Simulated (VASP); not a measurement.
# Ti11B24 (a cell with a defect) in VASP: single point with PBE

Aim: the single point of Ti11B24 (a cell with a defect) with PBE.

Program: VASP 6.6.1. These are calculated values, not measurements. Logs are shortened: lines on timing, memory, paths and dates and some standing lists are left out, and cuts for length are marked.

## 1. The cell of the first run

The cell holds a defect, 35 atoms: a = 6.064 Å, b = 9.095 Å, c = 6.448 Å, α = 90.00°, β = 90.00°, γ = 120.00°.

## 2. Single point, PBE

The input, INCAR:

```
SYSTEM = Ti11B24
PREC = Accurate
ENCUT = 420
EDIFF = 1E-6
ISMEAR = 1
SIGMA = 0.1
LREAL = Auto
LASPH = .True.
NELM = 120
ALGO = Normal
ISIF = 2
LWAVE = .False.
LCHARG = .False.
GGA = PE
NBANDS = 125
GGA_COMPAT = .False.
```

The input, KPOINTS:

```
regular mesh
0
Gamma
  1 1 1
  0 0 0
```

The input, POSCAR:

```
Ti11B24
1.0
    6.0635047200      0.0000000600      0.0000000000
   -4.5476286100      7.8767236400      0.0000000000
    0.0000000000      0.0000000000      6.4483601600
Ti B
11 24
Direct
    0.0157430833      0.0065353314      0.0003208568
    0.0002440848      0.0014886900      0.5002510592
   -0.0156330188      0.3266460928      0.0002961993
    0.0010069701      0.3320290414      0.5002408240
    0.0004561763      0.6665126568      0.0003177552
   -0.0005422089      0.6661635268      0.5002245408
    0.4997263047      0.0021309584      0.0003413271
    0.5120988318      0.0040945920      0.5002707541
    0.5015285419      0.3313568038      0.0003113970
    0.4881596983      0.3291598245      0.5002256264
    0.4995551975      0.6662554394      0.0003253540
    0.1632163390      0.2164750305      0.2490324610
    0.3363527794      0.1162268757      0.2505306714
    0.1631941931      0.2164597957      0.7515161808
    0.3363591881      0.1162422375      0.7499867997
    0.1639702675      0.5517467908      0.2517461742
    0.3448286671      0.4588429332      0.2540549782
    0.1639463990      0.5517250812      0.7488741138
    0.3448587895      0.4588751802      0.7465546093
    0.1595486692      0.8795705305      0.2499351711
    0.3356587047      0.7807124207      0.2555916480
    0.1595375898      0.8795513601      0.7505543859
    0.3356512091      0.7807272746      0.7449168286
    0.6639573199      0.2166839968      0.2509053403
    0.8369790181      0.1163189153      0.2493571947
    0.6639341735      0.2166489569      0.7496350824
    0.8369828560      0.1163308492      0.7511581053
    0.6649593045      0.5524507599      0.2555367503
    0.8408499948      0.4534211320      0.2497681519
    0.6649877961      0.5524364138      0.7450495755
    0.8408777299      0.4534493163      0.7507522657
    0.6557090322      0.8742751778      0.2538305801
    0.8367599068      0.7814617132      0.2514268682
    0.6556662391      0.8742251570      0.7466968160
    0.8367756445      0.7814739010      0.7491217736
```

Potentials or basis: VASP PAW PBE potentials, release 64 (Ti_sv, B).

Command:

```
$ cat potpaw_PBE.64/Ti_sv/POTCAR potpaw_PBE.64/B/POTCAR > POTCAR
$ mpirun -np 1 vasp_gam > vasp.out
```

OUTCAR:

```text
SYSTEM = Ti11B24
   PREC = Accurate
   ENCUT = 420
   EDIFF = 1E-6
   ISMEAR = 1
   LREAL = Auto
   LASPH = .True.
   NELM = 120
   ISIF = 2
   GGA = PE

 ion  position               nearest neighbor table
   1  0.016  0.007  0.000-  12 2.30  14 2.30  13 2.33  15 2.33  20 2.39  22 2.39  33 2.40  35 2.40
                            25 2.42  27 2.42  32 2.50  34 2.50
   2  0.000  0.001  0.500-  12 2.34  14 2.34  33 2.36  35 2.36  13 2.39  15 2.39  25 2.39  27 2.39
                            32 2.41  34 2.41  20 2.42  22 2.42
   3  0.984  0.327  0.000-  25 2.31  27 2.31  24 2.33  26 2.33  29 2.38  31 2.38  18 2.40  16 2.40
                            12 2.42  14 2.42  17 2.50  19 2.50
   4  0.001  0.332  0.500-  25 2.35  27 2.35  16 2.36  18 2.36  24 2.39  26 2.39  12 2.39  14 2.39
                            17 2.41  19 2.41  29 2.42  31 2.42
   5  0.000  0.667  0.000-  29 2.32  31 2.33  20 2.33  22 2.33  16 2.40  18 2.40  33 2.40  35 2.40
                            21 2.41  23 2.41  28 2.41  30 2.41
   6  0.999  0.666  0.500-  29 2.33  31 2.33  20 2.33  22 2.33  28 2.36  30 2.36  21 2.37  23 2.37
                            33 2.38  16 2.38  35 2.38  18 2.38
   7  0.500  0.002  0.000-  24 2.34  26 2.34  13 2.39  15 2.39  25 2.39  27 2.39  21 2.40  23 2.40
                            20 2.41  22 2.41  32 2.45  34 2.45
   8  0.512  0.004  0.500-  26 2.32  24 2.32  27 2.35  25 2.35  23 2.36  21 2.36  32 2.39  34 2.39
                            15 2.42  13 2.42  22 2.46  20 2.46
   9  0.502  0.331  0.000-  13 2.34  15 2.34  24 2.39  26 2.39  12 2.39  14 2.39  28 2.40  30 2.40
                            29 2.40  31 2.40  17 2.45  19 2.45
  10  0.488  0.329  0.500-  13 2.33  15 2.33  12 2.35  14 2.35  28 2.36  30 2.36  17 2.39  19 2.39
                            24 2.42  26 2.42  29 2.46  31 2.46
  11  0.500  0.666  0.000-  17 2.31  19 2.31  32 2.31  34 2.31  16 2.39  18 2.39  33 2.40  35 2.40
                            21 2.41  23 2.41  28 2.41  30 2.41
[... 42 lines left out ...]
  33  0.837  0.781  0.251-  32 1.69  20 1.70  28 1.80   2 2.36   6 2.38   5 2.40  11 2.40   1 2.40

  34  0.656  0.874  0.747-  23 1.68  35 1.69  27 1.91  11 2.31   8 2.39   2 2.41   7 2.45   1 2.50

  35  0.837  0.781  0.749-  34 1.69  22 1.70  30 1.80   2 2.36   6 2.38   5 2.40  11 2.40   1 2.40

  LATTYP: Found a simple monoclinic cell.
 ALAT       =     6.0635047200
 B/A-ratio  =     1.0634707909
 C/A-ratio  =     1.3228756557
 COS(beta)  =    -0.1889822375

  Lattice vectors:

 A1 = (   6.0635047200,   0.0000000600,   0.0000000000)
 A2 = (   0.0000000000,   0.0000000000,   6.4483601600)
 A3 = (  -1.5158761100,  -7.8767237000,   0.0000000000)

Analysis of symmetry for initial positions (statically):
=====================================================================
 Subroutine PRICEL returns:
 Original cell was already a primitive cell.

 Routine SETGRP: Setting up the symmetry group for a
 simple monoclinic supercell.

 Subroutine GETGRP returns: Found  1 space group operations
 (whereof  1 operations were pure point group operations)
 out of a pool of  4 trial point group operations.

The static configuration has the point symmetry C_1 .

Analysis of symmetry for dynamics (positions and initial velocities):
=====================================================================
 Subroutine PRICEL returns:
 Original cell was already a primitive cell.

 Routine SETGRP: Setting up the symmetry group for a
 simple monoclinic supercell.

 Subroutine GETGRP returns: Found  1 space group operations
 (whereof  1 operations were pure point group operations)
 out of a pool of  4 trial point group operations.

The dynamic configuration has the point symmetry C_1 .

 Subroutine INISYM returns: Found  1 space group operations
 (whereof  1 operations are pure point group operations),
 and found     1 'primitive' translations

----------------------------------------------------------------------------------------

                                     Primitive cell

  volume of cell :     307.9772

  direct lattice vectors                    reciprocal lattice vectors
     6.063504720  0.000000060  0.000000000     0.164921121  0.095217255  0.000000000
    -4.547628610  7.876723640  0.000000000    -0.000000001  0.126956339  0.000000000
     0.000000000  0.000000000  6.448360160     0.000000000  0.000000000  0.155078187

  length of vectors
     6.063504720  9.095257076  6.448360160     0.190434508  0.126956339  0.155078187

  position of ions in fractional coordinates (direct lattice)
     0.015743083  0.006535331  0.000320857
     0.000244085  0.001488690  0.500251059
     0.984366981  0.326646093  0.000296199
     0.001006970  0.332029041  0.500240824
     0.000456176  0.666512657  0.000317755
     0.999457791  0.666163527  0.500224541
[... 27 lines left out ...]
     0.655666239  0.874225157  0.746696816
     0.836775645  0.781473901  0.749121774

  ion indices of the primitive-cell ions
   primitive index   ion index
                 1           1
                 2           2
                 3           3
                 4           4
                 5           5
                 6           6
[... 27 lines left out ...]
                34          34
                35          35

----------------------------------------------------------------------------------------

 KPOINTS: regular mesh

Automatic generation of k-mesh.
 Grid dimensions read from file:
 generate k-points for:    1    1    1

 Generating k-lattice:

  Cartesian coordinates                     Fractional coordinates (reciprocal lattice)
     0.164921121  0.095217255  0.000000000     1.000000000 -0.000000000  0.000000000
    -0.000000001  0.126956339  0.000000000     0.000000000  1.000000000  0.000000000
     0.000000000  0.000000000  0.155078187     0.000000000  0.000000000  1.000000000

  Length of vectors
     0.190434508  0.126956339  0.155078187

  Shift w.r.t. Gamma in fractional coordinates (k-lattice)
     0.000000000  0.000000000  0.000000000

 Subroutine IBZKPT returns following result:
 ===========================================

 Found      1 irreducible k-points:

 Following reciprocal coordinates:
            Coordinates               Weight
  0.000000  0.000000  0.000000      1.000000
   k-points           NKPTS =      1   k-points in BZ     NKDIM =      1   number of bands    NBANDS=    125
   number of dos      NEDOS =    301   number of ions     NIONS =     35
   total plane-waves  NPLWV = 129024
   dimension x,y,z NGX =    42 NGY =   64 NGZ =   48
   dimension x,y,z NGXF=    84 NGYF=  128 NGZF=   96
   ions per type =              11  24
   NGX,Y,Z   is equivalent  to a cutoff of  11.52, 11.70, 12.37 a.u.
   NGXF,Y,Z  is equivalent  to a cutoff of  23.03, 23.40, 24.75 a.u.
 SYSTEM =  Ti11B24
   PREC   = accura    normal or accurate (medium, high low for compatibility)
   ISTART =      0    job   : 0-new  1-cont  2-samecut
   ICHARG =      2    charge: 1-file 2-atom 10-const
   ISPIN  =      1    spin polarized calculation?
   LNONCOLLINEAR =      F non collinear calculations
   LSORBIT =      F    spin-orbit coupling
   LASPH  =      T    aspherical Exc in radial PAW
   ENCUT  =  420.0 eV  30.87 Ry    5.56 a.u.  10.13 15.20 10.78*2*pi/ulx,y,z
   NELM   =    120;   NELMIN=  2; NELMDL= -5     # of ELM steps
   EDIFF  = 0.1E-05   stopping-criterion for ELM
   LREAL  =      T    real-space projection
   EDIFFG = 0.1E-04   stopping-criterion for IOM
   NSW    =      0    number of steps for IOM
   IBRION =     -1    ionic relax: 0-MD 1-quasi-New 2-CG
   NFREE  =      0    steps in history (QN), initial steepest desc. (CG)
   ISIF   =      2    stress and relaxation
   ISYM   =      2    0-nonsym 1-usesym 2-fastsym
   POTIM  = 0.5000    time-step for ionic-motion
   TEBEG  =    0.0;   TEEND  =   0.0 temperature during run
   PSTRESS=    0.0 pullay stress
   NELECT =     204.0000    total number of electrons
   NUPDOWN=      -1.0000    fix difference up-down
   EMIN   =  10.00;   EMAX   =-10.00  energy-range for DOS
   EFERMI =   0.00;   METHOD = LEGACY
   ISMEAR =     1;   SIGMA  =   0.10  broadening in eV -4-tet -1-fermi 0-gaus
   EFERMI_NEDOS =   21; number of points for ismear=-14 and -15
   IALGO  =     38    algorithm
   IMIX   =      4    mixing-type and parameters
     AMIX     =   0.40;   BMIX     =  1.00
     AMIX_MAG =   1.60;   BMIX_MAG =  1.00
  volume/ion in A,a.u.               =       8.80        59.38
  Fermi-wavevector in a.u.,A,eV,Ry     =   1.427070  2.696772 27.708665  2.036529
  Thomas-Fermi vector in A             =   2.547279
   LORBIT       =      0    0 simple, 1 ext, 2 COOP (PROOUT), +10 PAW based schemes
   GGA     = PE    functional components
   LHFCALC =     F    Hartree Fock is set to
   AEXX    =    0.0000 exact exchange contribution
   IVDW    =     0    specifies the selected vdW correction
   LEPSILON=     F    determine dielectric tensor
   LRPA    =     F    only Hartree local field effects (RPA)
 non-spin polarized calculation
 Methfessel and Paxton  Order N= 1 SIGMA  =   0.10
  energy-cutoff  :      420.00
  volume of cell :      307.98
 maximum number of plane-waves:      3009
 NGX is ok and might be reduce to    42
   NGX = 21   NGY = 31   NGZ = 21

 number of electron     203.9999998 magnetization

 Free energy of the ion-electron system (eV)
  ---------------------------------------------------
  ext. energy  EPLUGINS =         0.00000000
  ---------------------------------------------------
  free energy    TOTEN  =      -275.37799190 eV

  energy without entropy =     -275.38926879  energy(sigma->0) =     -275.38175086

 E-fermi :   8.9252     XC(G=0): -12.4778

 val. band max:        8.8502140680   @ k =   0.0000   0.0000   0.0000
 cond. band min:       9.3345984439   @ k =   0.0000   0.0000   0.0000
 fundamental gap:      0.4843843760
 Fermi energy:         8.9251615957

 k-point     1 :       0.0000    0.0000    0.0000
  band No.  band energies     occupation
      1     -47.8521      2.00000
      2     -47.8333      2.00000
      3     -47.8134      2.00000
      4     -47.7891      2.00000
      5     -47.7683      2.00000
      6     -47.6980      2.00000
[... 106 lines left out ...]
    113      11.0010      0.00000
    114      11.0140      0.00000
 [bands above 114 left out]

------------------------ aborting loop because EDIFF is reached ----------------------------------------

  FORCE on cell =-STRESS in cart. coord.  units (eV):
  Direction    XX          YY          ZZ          XY          YZ          ZX
  --------------------------------------------------------------------------------------
  -------------------------------------------------------------------------------------
  Total        5.2900762     -3.9186704      2.2865009     -0.8688432      0.0060343     -0.0010328
  in kB       27.5203465    -20.3859379     11.8949700     -4.5199475      0.0313918     -0.0053731
  external PRESSURE =       6.3431262 kB  Pullay stress =       0.0000000 kB

 VOLUME and BASIS-vectors are now :
 -----------------------------------------------------------------------------
  energy-cutoff  :      420.00
  volume of cell :      307.98
      direct lattice vectors                 reciprocal lattice vectors
     6.063504720  0.000000060  0.000000000     0.164921121  0.095217255  0.000000000
    -4.547628610  7.876723640  0.000000000    -0.000000001  0.126956339  0.000000000
     0.000000000  0.000000000  6.448360160     0.000000000  0.000000000  0.155078187

 POSITION                                       TOTAL-FORCE (eV/Angst)
 -----------------------------------------------------------------------------------
      0.06574      0.05148      0.00207         0.004511     -0.003913     -0.002557
     -0.00529      0.01173      3.22580         0.017698      0.006342      0.004316
      4.48325      2.57290      0.00191         0.011127     -0.013174     -0.003124
     -1.50384      2.61530      3.22573        -0.018031     -0.022504      0.003057
     -3.02829      5.24994      0.00205        -0.005151     -0.004485     -0.003579
      3.03075      5.24719      3.22563         0.006790      0.002612      0.004130
[... 27 lines left out ...]
     -0.00002      6.88603      4.81497        -0.011117      0.013801     -0.012239
      1.51994      6.15545      4.83061        -0.002667     -0.015615     -0.005193
 -----------------------------------------------------------------------------------
    total drift:                               -0.003692     -0.002807     -0.000011

  FREE ENERGIE OF THE ION-ELECTRON SYSTEM (eV)
  ---------------------------------------------------
  free  energy   TOTEN  =      -275.3779918982 eV

  energy  without entropy=     -275.3892687944  energy(sigma->0) =     -275.38175086
```

It took 2.1 min on 1 thread of Intel Xeon 8481C, shared host; peak memory 0.32 GiB.

What came out:

* Free energy: -275.3780 eV
* Pressure: 0.6 GPa
* Largest force: 0.029 eV/Å

Forces on the atoms (eV/Å):
```
Ti   0.005 -0.004 -0.003
Ti   0.018  0.006  0.004
Ti   0.011 -0.013 -0.003
Ti  -0.018 -0.023  0.003
Ti  -0.005 -0.004 -0.004
Ti   0.007  0.003  0.004
Ti   0.023  0.012 -0.005
Ti   0.005 -0.005  0.000
Ti  -0.018 -0.015 -0.003
Ti   0.012 -0.006  0.003
Ti   0.007 -0.003 -0.005
B   -0.014  0.026  0.004
B    0.013 -0.017  0.006
B   -0.013  0.026 -0.005
B    0.013 -0.017 -0.004
B   -0.010  0.013  0.001
B    0.006 -0.006  0.007
B   -0.009  0.014 -0.003
B    0.007 -0.007 -0.009
B   -0.009  0.016 -0.009
B    0.005 -0.019  0.006
B   -0.010  0.016  0.012
B    0.008 -0.019 -0.003
B   -0.015  0.019 -0.003
B    0.012 -0.014 -0.004
B   -0.015  0.020  0.005
B    0.013 -0.013  0.006
B   -0.008  0.016 -0.005
B    0.010 -0.007  0.000
B   -0.013  0.016  0.005
B    0.011 -0.009  0.004
B   -0.011  0.012  0.011
B   -0.003 -0.015  0.004
B   -0.011  0.014 -0.012
B   -0.003 -0.016 -0.005
```

Levels at points of the mesh, in eV from the Fermi level:
```
           k point  band 99  band 100  band 101  band 102  band 103  band 104  band 105  band 106
(0.00, 0.00, 0.00)    -0.70     -0.44     -0.16     -0.07      0.41      0.63      0.65      0.78
```

Caveat: the k points lie up to 1.06 Å⁻¹ apart, too coarse for converged energies, forces and pressures.
